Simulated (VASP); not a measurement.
A run of VASP 6.6.1:

The input INCAR:

```
SYSTEM = FePt
PREC = Accurate ; ENCUT = 520
EDIFF = 1E-6 ; ISMEAR = 0
SIGMA = 0.1 ; LREAL = .False.
LASPH = .True. ; NELM = 80
ALGO = Fast ; ISIF = 2
LWAVE = .False. ; LCHARG = .True.
GGA = PE ; LELF = .True.
LVHAR = .True. ; NBANDS = 16
```

KPOINTS

```
Automatic mesh
0
Gamma
  6 6 6
  0 0 0
```

File POSCAR:

```
FePt
1.0
    0.0000000000      2.6621261190      2.6621261190
    2.6621261190      0.0000000000      2.6621261190
    2.6621261190      2.6621261190      0.0000000000
Fe Pt
1 1
Direct
    0.0000000000      0.0000000000      0.0000000000
    0.7500000000      0.7500000000      0.7500000000
```

Potentials or basis: VASP PAW PBE potentials, release 64 (Fe, Pt).

Run with:

```sh
$ cat potpaw_PBE.64/Fe/POTCAR potpaw_PBE.64/Pt/POTCAR > POTCAR
$ mpirun -np 1 vasp_std > vasp.out
```

Hardware: 1 thread of AMD EPYC 7R13 (shared host).

Problem. How long does it take, and how much memory?

Solution. Run time: 15 s on 1 thread of AMD EPYC 7R13, on a shared host, peak memory 0.16 GiB. Counts: scf iterations 19, k points 16.
